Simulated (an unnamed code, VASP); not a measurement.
## KBr in VASP and in the unnamed code

```
CELL_PARAMETERS angstrom
0.00000 3.43434 3.27418
3.43434 0.00000 3.27418
3.43434 3.43434 0.00000
ATOMIC_POSITIONS crystal
K 0.00000 0.00000 0.00000
Br 0.50000 0.50000 0.50000
```

Change from the starting cell: epitaxial_xy strain +4.0%.

Alike in both runs: task single point; functional HSE06; k mesh 4 × 4 × 4; no spin polarisation.

|  | VASP | unnamed code |
| --- | --- | --- |
| version | VASP 6.6.1 | unnamed code |
| potentials or method | VASP PAW PBE potentials, release 64 (K_sv, Br) | plane waves, PAW |
| plane-wave cutoff (eV) | 520 | 420 |
| occupations | gaussian, width 0.01 eV | fixed |
| valence electrons in the cell | 16 | 16 |

The unnamed code gave:

- gap on the k mesh at the Fermi level (eV): 5.39
- pressure (GPa): -0.4
- traceless stress, the component that is largest in VASP (GPa): 0.77

Problem. Which values does VASP return?

Solution. gap on the k mesh at the Fermi level (eV): 5.39; pressure (GPa): -0.4; traceless stress, the component that is largest in VASP (GPa): 0.78.

The unnamed code's warnings: stress exchange threshold loose, stress scf threshold loose.

How long it took:

- unnamed code: 60 s of wall time on 2 threads (processor not recorded), started by `dft run input.yaml --threads 2 --pin off --max-ram 2211MiB --backend cpu --events-out ev --progress --plain --runs-dir out`.

Each run was timed once on a host shared with other jobs, which can slow it. A time includes anything else that the run computed. The unnamed code was a development build. These times show the scale of the cost.
